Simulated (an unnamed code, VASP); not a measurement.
BN: VASP beside the unnamed code

```xyz
4
Lattice="2.6457 0.0000 0.0000 -1.3229 2.2913 0.0000 0.0000 0.0000 4.3761" Properties=species:S:1:pos:R:3 pbc="T T T"
B     0.0000    1.5275   -0.0015
B     1.3229    0.7638    2.1866
N     0.0000    1.5275    1.6425
N     1.3229    0.7638    3.8306
```

Change from the starting cell: hydrostatic strain +4.0%.

Alike in both runs: task single point; functional HSE06; k mesh 9 × 9 × 4; no spin polarisation.

|  | VASP | unnamed code |
| --- | --- | --- |
| version | VASP 6.6.1 | unnamed code |
| potentials or method | VASP PAW PBE potentials, release 64 (B, N) | plane waves, PAW |
| plane-wave cutoff (eV) | 520 | 420 |
| occupations | gaussian, width 0.01 eV | fixed |
| valence electrons in the cell | 16 | 16 |

VASP gave:

```
gap on the k mesh at the Fermi level (eV)                     : 6.71
pressure (GPa)                                                : -41.0
traceless stress, the component that is largest in VASP (GPa) : -0.33
rms of the force components (eV/Å)                            : 0.002
```

Which values does the unnamed code return?

gap on the k mesh at the Fermi level (eV): 6.73; pressure (GPa): -41.1; traceless stress, the component that is largest in VASP (GPa): -0.30; rms of the force components (eV/Å): 0.005.

Atom by atom the forces differ by 0.002 eV/Å (rms over components). Both programs put the cell under strong tension, so it lies far from rest at this level. The unnamed code's warnings: stress exchange threshold loose, stress scf threshold loose.

Noted on VASP's run: the cell as given lies far from equilibrium.

Run times:

- unnamed code: 18 s of wall time on 4 threads of an Arm Neoverse V2, started by `dft run input.yaml --threads 4 --pin off --max-ram 4608MiB --backend cpu --events-out ev --progress --plain --runs-dir out`.

Each run was timed once on a host shared with other jobs, which can slow it. A time includes anything else that the run computed. The unnamed code was a development build. These times show the scale of the cost.
